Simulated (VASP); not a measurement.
# CaGeH4 (P4/nbm) in VASP: further runs

CaGeH4 is run at these levels: PBE; tasks: relaxation of cell and atoms, single point.

Everything below comes from runs of VASP 6.6.1. Logs are shortened: lines on timing, memory, paths and dates and some standing lists are left out, and cuts for length are marked.

### 1 The cell of the first run

Symmetry: P4/nbm, No. 125, tetragonal system. Conventional cell: a = 4.896 Å, b = 4.896 Å, c = 6.189 Å, α = 90.00°, β = 90.00°, γ = 90.00°. Within 3.5 Å of Ca (site symmetry 422) lie 8 H at 2.58 Å and 2 Ge at 3.09 Å and 4 Ca at 3.46 Å. Ge (site symmetry 422) has 8 H at 2.31 Å and 2 Ca at 3.09 Å within 3.1 Å. H (site symmetry m) has 5 H at 1.96 to 2.67 Å and 2 Ge at 2.31 Å and 2 Ca at 2.58 Å within 2.7 Å.

### 2 Relaxation of cell and atoms, PBE

INCAR

```
PREC = Accurate
ENCUT = 500
EDIFF = 1E-7
ISMEAR = 0
SIGMA = 0.1
LREAL = F
LASPH = T
NELM = 120
ALGO = Normal
ISIF = 3
LWAVE = F
LCHARG = F
GGA = PE
IBRION = 2
NSW = 90
EDIFFG = -0.04
GGA_COMPAT = F
NELMIN = 4
```

KPOINTS

```
Automatic mesh
0
Gamma
  4 4 4
```

POSCAR

```
CaGeH4
1.0
    4.8961319986      0.0000000000      0.0000000000
    0.0000000000      4.8961319986      0.0000000000
    0.0000000000      0.0000000000      6.1885727217
Ca Ge H
2 2 8
Direct
    0.0000000000      0.0000000000      0.0000000000
    0.5000000000      0.5000000000      0.0000000000
    0.0000000000      0.0000000000      0.5000000000
    0.5000000000      0.5000000000      0.5000000000
    0.3581600000      0.8581600000      0.2835100000
    0.1418400000      0.3581600000      0.2835100000
    0.6418400000      0.1418400000      0.2835100000
    0.8581600000      0.6418400000      0.2835100000
    0.3581600000      0.1418400000      0.7164900000
    0.1418400000      0.6418400000      0.7164900000
    0.6418400000      0.8581600000      0.7164900000
    0.8581600000      0.3581600000      0.7164900000
```

Potentials or basis: VASP PAW PBE potentials, release 64 (Ca_sv, Ge_d, H).

Launch:

```
cat potpaw_PBE.64/Ca_sv/POTCAR potpaw_PBE.64/Ge_d/POTCAR potpaw_PBE.64/H/POTCAR > POTCAR
mpirun -np 1 vasp_std > vasp.out
```

OUTCAR:

```text
PREC = Accurate
   ENCUT = 500
   EDIFF = 1E-7
   ISMEAR = 0
   LREAL = F
   LASPH = T
   NELM = 120
   ISIF = 3
   GGA = PE
   IBRION = 2
   NSW = 90
   EDIFFG = -0.04
   NELMIN = 4

 ion  position               nearest neighbor table
   1  0.000  0.000  0.000-
   2  0.500  0.500  0.000-
   3  0.000  0.000  0.500-
   4  0.500  0.500  0.500-
   5  0.358  0.858  0.284-
   6  0.142  0.358  0.284-
   7  0.642  0.142  0.284-
   8  0.858  0.642  0.284-
   9  0.358  0.142  0.716-
  10  0.142  0.642  0.716-
  11  0.642  0.858  0.716-
  12  0.858  0.358  0.716-

  LATTYP: Found a simple tetragonal cell.
 ALAT       =     4.8961319986
 C/A-ratio  =     1.2639717891

  Lattice vectors:

 A1 = (   4.8961319986,   0.0000000000,   0.0000000000)
 A2 = (   0.0000000000,   4.8961319986,   0.0000000000)
 A3 = (   0.0000000000,   0.0000000000,   6.1885727217)

Analysis of symmetry for initial positions (statically):
=====================================================================
 Subroutine PRICEL returns:
 Original cell was already a primitive cell.

 Routine SETGRP: Setting up the symmetry group for a
 simple tetragonal supercell.

 Subroutine GETGRP returns: Found 16 space group operations
 (whereof  8 operations were pure point group operations)
 out of a pool of 16 trial point group operations.

The static configuration has the point symmetry D_4 .
 The point group associated with its full space group is D_4h.

Analysis of symmetry for dynamics (positions and initial velocities):
=====================================================================
 Subroutine PRICEL returns:
 Original cell was already a primitive cell.

 Routine SETGRP: Setting up the symmetry group for a
 simple tetragonal supercell.

 Subroutine GETGRP returns: Found 16 space group operations
 (whereof  8 operations were pure point group operations)
 out of a pool of 16 trial point group operations.

The dynamic configuration has the point symmetry D_4 .
 The point group associated with its full space group is D_4h.

 Subroutine INISYM returns: Found 16 space group operations
 (whereof  8 operations are pure point group operations),
 and found     1 'primitive' translations

----------------------------------------------------------------------------------------

                                     Primitive cell

  volume of cell :     148.3531

  direct lattice vectors                    reciprocal lattice vectors
     4.896131999  0.000000000  0.000000000     0.204242860  0.000000000  0.000000000
     0.000000000  4.896131999  0.000000000     0.000000000  0.204242860  0.000000000
     0.000000000  0.000000000  6.188572722     0.000000000  0.000000000  0.161588147

  length of vectors
     4.896131999  4.896131999  6.188572722     0.204242860  0.204242860  0.161588147

  position of ions in fractional coordinates (direct lattice)
     0.000000000  0.000000000  0.000000000
     0.500000000  0.500000000  0.000000000
     0.000000000  0.000000000  0.500000000
     0.500000000  0.500000000  0.500000000
     0.358160000  0.858160000  0.283510000
     0.141840000  0.358160000  0.283510000
     0.641840000  0.141840000  0.283510000
     0.858160000  0.641840000  0.283510000
     0.358160000  0.141840000  0.716490000
     0.141840000  0.641840000  0.716490000
     0.641840000  0.858160000  0.716490000
     0.858160000  0.358160000  0.716490000

  ion indices of the primitive-cell ions
   primitive index   ion index
                 1           1
                 2           2
                 3           3
                 4           4
                 5           5
                 6           6
                 7           7
                 8           8
                 9           9
                10          10
                11          11
                12          12

----------------------------------------------------------------------------------------

 KPOINTS: Automatic mesh

Automatic generation of k-mesh.
 Grid dimensions read from file:
 generate k-points for:    4    4    4

 Generating k-lattice:

  Cartesian coordinates                     Fractional coordinates (reciprocal lattice)
     0.051060715  0.000000000  0.000000000     0.250000000  0.000000000  0.000000000
     0.000000000  0.051060715  0.000000000     0.000000000  0.250000000  0.000000000
     0.000000000  0.000000000  0.040397037     0.000000000  0.000000000  0.250000000

  Length of vectors
     0.051060715  0.051060715  0.040397037

  Shift w.r.t. Gamma in fractional coordinates (k-lattice)
     0.000000000  0.000000000  0.000000000

 Subroutine IBZKPT returns following result:
 ===========================================

 Found     18 irreducible k-points:

 Following reciprocal coordinates:
            Coordinates               Weight
  0.000000  0.000000  0.000000      1.000000
  0.250000  0.000000  0.000000      4.000000
  0.500000  0.000000  0.000000      2.000000
  0.250000  0.250000  0.000000      4.000000
  0.500000  0.250000  0.000000      4.000000
  0.500000  0.500000  0.000000      1.000000
[... 10 lines left out ...]
  0.500000  0.250000  0.500000      4.000000
  0.500000  0.500000  0.500000      1.000000
   k-points           NKPTS =     18   k-points in BZ     NKDIM =     18   number of bands    NBANDS=     35
   number of dos      NEDOS =    301   number of ions     NIONS =     12
   total plane-waves  NPLWV =  62208
   dimension x,y,z NGX =    36 NGY =   36 NGZ =   48
   dimension x,y,z NGXF=    72 NGYF=   72 NGZF=   96
   ions per type =               2   2   8
   NGX,Y,Z   is equivalent  to a cutoff of  12.22, 12.22, 12.89 a.u.
   NGXF,Y,Z  is equivalent  to a cutoff of  24.45, 24.45, 25.79 a.u.
 SYSTEM =  unknown system
   PREC   = accura    normal or accurate (medium, high low for compatibility)
   ISTART =      0    job   : 0-new  1-cont  2-samecut
   ICHARG =      2    charge: 1-file 2-atom 10-const
   ISPIN  =      1    spin polarized calculation?
   LNONCOLLINEAR =      F non collinear calculations
   LSORBIT =      F    spin-orbit coupling
   LASPH  =      T    aspherical Exc in radial PAW
   ENCUT  =  500.0 eV  36.75 Ry    6.06 a.u.   8.93  8.93 11.28*2*pi/ulx,y,z
   NELM   =    120;   NELMIN=  4; NELMDL= -5     # of ELM steps
   EDIFF  = 0.1E-06   stopping-criterion for ELM
   LREAL  =      F    real-space projection
   EDIFFG = -.4E-01   stopping-criterion for IOM
   NSW    =     90    number of steps for IOM
   IBRION =      2    ionic relax: 0-MD 1-quasi-New 2-CG
   NFREE  =      1    steps in history (QN), initial steepest desc. (CG)
   ISIF   =      3    stress and relaxation
   ISYM   =      2    0-nonsym 1-usesym 2-fastsym
   POTIM  = 0.5000    time-step for ionic-motion
   TEBEG  =    0.0;   TEEND  =   0.0 temperature during run
   PSTRESS=    0.0 pullay stress
   NELECT =      56.0000    total number of electrons
   NUPDOWN=      -1.0000    fix difference up-down
   EMIN   =  10.00;   EMAX   =-10.00  energy-range for DOS
   EFERMI =   0.00;   METHOD = LEGACY
   ISMEAR =     0;   SIGMA  =   0.10  broadening in eV -4-tet -1-fermi 0-gaus
   EFERMI_NEDOS =   21; number of points for ismear=-14 and -15
   IALGO  =     38    algorithm
   IMIX   =      4    mixing-type and parameters
     AMIX     =   0.40;   BMIX     =  1.00
     AMIX_MAG =   1.60;   BMIX_MAG =  1.00
  volume/ion in A,a.u.               =      12.36        83.43
  Fermi-wavevector in a.u.,A,eV,Ry     =   1.183147  2.235823 19.045926  1.399836
  Thomas-Fermi vector in A             =   2.319387
   LORBIT       =      0    0 simple, 1 ext, 2 COOP (PROOUT), +10 PAW based schemes
   GGA     = PE    functional components
   LHFCALC =     F    Hartree Fock is set to
   AEXX    =    0.0000 exact exchange contribution
   IVDW    =     0    specifies the selected vdW correction
   LEPSILON=     F    determine dielectric tensor
   LRPA    =     F    only Hartree local field effects (RPA)
 conjugate gradient relaxation of ions
 non-spin polarized calculation
 Gauss-broadening in eV      SIGMA  =   0.10
  energy-cutoff  :      500.00
  volume of cell :      148.35
 maximum number of plane-waves:      3792
 NGX is ok and might be reduce to    36

--------------------------------------- Ionic step        1  -------------------------------------------

 number of electron      56.0000000 magnetization

 Free energy of the ion-electron system (eV)
  ---------------------------------------------------
  ext. energy  EPLUGINS =         0.00000000
  ---------------------------------------------------
  free energy    TOTEN  =       -35.74777268 eV

  energy without entropy =      -35.73592338  energy(sigma->0) =      -35.74184803

------------------------ aborting loop because EDIFF is reached ----------------------------------------

  FORCE on cell =-STRESS in cart. coord.  units (eV):
  Direction    XX          YY          ZZ          XY          YZ          ZX
  --------------------------------------------------------------------------------------
  -------------------------------------------------------------------------------------
  Total       -1.9881710     -1.9881710    -12.7949104      0.0000000     -0.0000000      0.0000000
  in kB      -21.4717574    -21.4717574   -138.1818800      0.0000000     -0.0000000      0.0000000
  external PRESSURE =     -60.3751316 kB  Pullay stress =       0.0000000 kB
[... 119 lines left out ...]
  FREE ENERGIE OF THE ION-ELECTRON SYSTEM (eV)
  ---------------------------------------------------
  free  energy   TOTEN  =       -36.8457470286 eV

  energy  without entropy=      -36.8388660820  energy(sigma->0) =      -36.84230656

 E-fermi :   3.4387     XC(G=0):  -9.7105

 val. band max:        3.0242795236   @ k =   0.0000   0.0000   0.2500
 cond. band min:       3.4447039570   @ k =   0.0000   0.0000   0.5000
 fundamental gap:      0.4204244335
 Fermi energy:         3.4387418452

 k-point     1 :       0.0000    0.0000    0.0000
  band No.  band energies     occupation
      1     -37.2245      2.00000
      2     -37.1681      2.00000
      3     -21.6764      2.00000
      4     -21.6758      2.00000
      5     -21.6635      2.00000
      6     -21.6625      2.00000
[... 673 lines left out ...]
     34       6.1727      0.00000
     35       7.8916      0.00000

[... ionic steps 4 to 8 ...]

--------------------------------------- Ionic step        9  -------------------------------------------

 number of electron      56.0000049 magnetization

------------------------ aborting loop because EDIFF is reached ----------------------------------------

  FORCE on cell =-STRESS in cart. coord.  units (eV):
  Direction    XX          YY          ZZ          XY          YZ          ZX
  --------------------------------------------------------------------------------------
  -------------------------------------------------------------------------------------
  Total        0.8236527      0.8236527      0.7639790      0.0000000      0.0000000      0.0000000
  in kB        9.6864234      9.6864234      8.9846409      0.0000000      0.0000000      0.0000000
  external PRESSURE =       9.4524959 kB  Pullay stress =       0.0000000 kB
[... 77 lines left out ...]
  energy  without entropy=      -37.7100548757  energy(sigma->0) =      -37.71009953

--------------------------------------- Ionic step       11  -------------------------------------------

 number of electron      56.0000065 magnetization

 Free energy of the ion-electron system (eV)
  ---------------------------------------------------
  ext. energy  EPLUGINS =         0.00000000
  ---------------------------------------------------
  free energy    TOTEN  =       -37.71671106 eV

  energy without entropy =      -37.71664008  energy(sigma->0) =      -37.71667557

 E-fermi :   2.7952     XC(G=0):  -9.2221

 val. band max:        2.5799091074   @ k =   0.2500   0.0000   0.5000
 cond. band min:       3.0267869448   @ k =   0.2500   0.0000   0.2500
 fundamental gap:      0.4468778374
 Fermi energy:         2.7952138030

 k-point     1 :       0.0000    0.0000    0.0000
  band No.  band energies     occupation
      1     -37.8530      2.00000
      2     -37.8147      2.00000
      3     -22.3142      2.00000
      4     -22.3051      2.00000
      5     -22.3007      2.00000
      6     -22.2956      2.00000
[... 712 lines left out ...]
  FREE ENERGIE OF THE ION-ELECTRON SYSTEM (eV)
  ---------------------------------------------------
  free  energy   TOTEN  =       -37.7167110551 eV

  energy  without entropy=      -37.7166400823  energy(sigma->0) =      -37.71667557

 reached required accuracy - stopping structural energy minimisation
```

It took 9.9 min on 1 thread of Intel Xeon 6975P-C (Granite Rapids), shared host; peak memory 0.29 GiB.

Results:

* Free energy: -37.7167 eV
* Relaxed volume: 11.57 Å³/atom
* Relaxed cell: a = 4.981 Å, b = 4.981 Å, c = 5.597 Å, α = 90.00°, β = 90.00°, γ = 90.00°
* Space group after relaxing (to 0.1 Å): P4/nbm (No. 125)
* Energy gained by relaxing: 164.1 meV/atom
* Ionic steps: 11
* Pressure after relaxing: 0.0 GPa
* Largest force after relaxing: 0.020 eV/Å
* Band gap on the k mesh: zero (bands 28 and 29 overlap by 1.41 eV)

Forces in eV/Å, atoms in the order of the input:
```
Ca   0.000  0.000  0.000
Ca   0.000  0.000  0.000
Ge   0.000  0.000  0.000
Ge   0.000  0.000  0.000
H    0.003  0.003 -0.020
H   -0.003  0.003 -0.020
H   -0.003 -0.003 -0.020
H    0.003 -0.003 -0.020
H    0.003 -0.003  0.020
H   -0.003 -0.003  0.020
H   -0.003  0.003  0.020
H    0.003  0.003  0.020
```

Stress tensor (GPa, compression positive):
```
 0.10  0.00  0.00
 0.00  0.10  0.00
 0.00  0.00 -0.33
```

The path:
```tsv
step	energy change (eV)	largest force (eV/Å)	pressure (GPa)	volume (Å³)
1	0.0000	0.6812	-6.04	148.35
2	-0.7389	0.6150	-3.49	138.48
3	-1.0980	0.5385	0.32	129.29
4	-1.1146	0.5205	1.86	126.29
5	-1.2760	0.4654	1.80	127.16
6	-1.6541	0.2882	1.66	129.77
7	-1.9543	0.0180	1.10	135.09
8	-1.9600	0.0151	1.02	135.78
9	-1.9610	0.0243	0.95	136.24
10	-1.9624	0.0227	-0.87	141.31
11	-1.9689	0.0199	-0.04	138.86
```

Final structure:
```
CELL_PARAMETERS angstrom
4.98105 0.00000 0.00000
0.00000 4.98105 0.00000
0.00000 0.00000 5.59687
ATOMIC_POSITIONS crystal
Ca 0.00000 0.00000 0.00000
Ca 0.50000 0.50000 0.00000
Ge 0.00000 0.00000 0.50000
Ge 0.50000 0.50000 0.50000
H 0.28434 0.78434 0.28152
H 0.21566 0.28434 0.28152
H 0.71566 0.21566 0.28152
H 0.78434 0.71566 0.28152
H 0.28434 0.21566 0.71848
H 0.21566 0.71566 0.71848
H 0.71566 0.78434 0.71848
H 0.78434 0.28434 0.71848
```

Levels at points of the mesh, in eV from the Fermi level:
```
           k point  band 26  band 27  band 28  band 29  band 30  band 31
(0.00, 0.00, 0.00)    -2.27    -1.96    -0.87     0.26     1.84     1.95
(0.50, 0.00, 0.00)    -2.97    -1.60    -1.60     1.10     1.10     1.99
(0.50, 0.50, 0.00)    -3.36    -0.98    -0.98     2.26     2.26     2.88
(0.00, 0.00, 0.50)    -1.35    -1.32    -1.31     0.24     0.64     1.24
(0.50, 0.00, 0.50)    -2.78    -1.70    -1.70     0.48     0.48     3.31
(0.50, 0.50, 0.50)    -3.22     0.80     0.80     1.10     1.10     2.18
```

(Part 1 of 2 ends here.)

The gap in the log of VASP goes by the Fermi energy; the results here count the filled bands.